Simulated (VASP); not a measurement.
Runs of VASP 6.6.1 on CaI. The structure is that of space group P-6m2 (No. 187), or close to it. The cells are those of the table. 

```csv
cell,gap on the mesh (eV),pressure (GPa)
"a = 4.033, b = 4.033, c = 4.451 Å, angles 90.0, 90.0, 120.0°, 2 atoms",none,0.5
"a = 4.147, b = 4.147, c = 4.576 Å, angles 90.0, 90.0, 120.0°, 2 atoms",none,-1.5
"a = 4.072, b = 4.072, c = 4.493 Å, angles 90.0, 90.0, 120.0°, 2 atoms",none,(a)
"a = 4.255, b = 4.255, c = 4.695 Å, angles 90.0, 90.0, 120.0°, 2 atoms",none,-2.7
"a = 4.183, b = 4.183, c = 4.617 Å, angles 90.0, 90.0, 120.0°, 2 atoms",none,(b)
```

Alike in all rows: task single point; level PBE+D4; potentials or basis VASP PAW PBE potentials, release 64 (Ca_sv, I); no spin polarisation; k mesh 8 × 8 × 6; cutoff (eV) 500; smearing fermi-dirac 0.05 eV.

Problem. Estimate the missing entries.

Solution. (a) -0.3; (b) -2.0.

Caveats: spin-orbit coupling is left out, which moves the levels of the heavy elements; an odd number of electrons without spin polarisation forces a metal; a magnetic or distorted state may lie lower.

A k mesh can miss the band edges, and the runs leave out spin-orbit coupling on I.

A gap of «none» marks levels without a gap at the run's occupations.

Timing: 5 timed runs behind this (PBE+D4 single point; inputs of 2 atoms) needed 14 to 47 s of wall time each (median 42 s), on one MPI rank of Intel Xeon (Emerald Rapids) or Intel Xeon 8481C. Launch command: `mpirun -np 1 vasp_std > vasp.out`. The hosts were shared, so the times are rough.
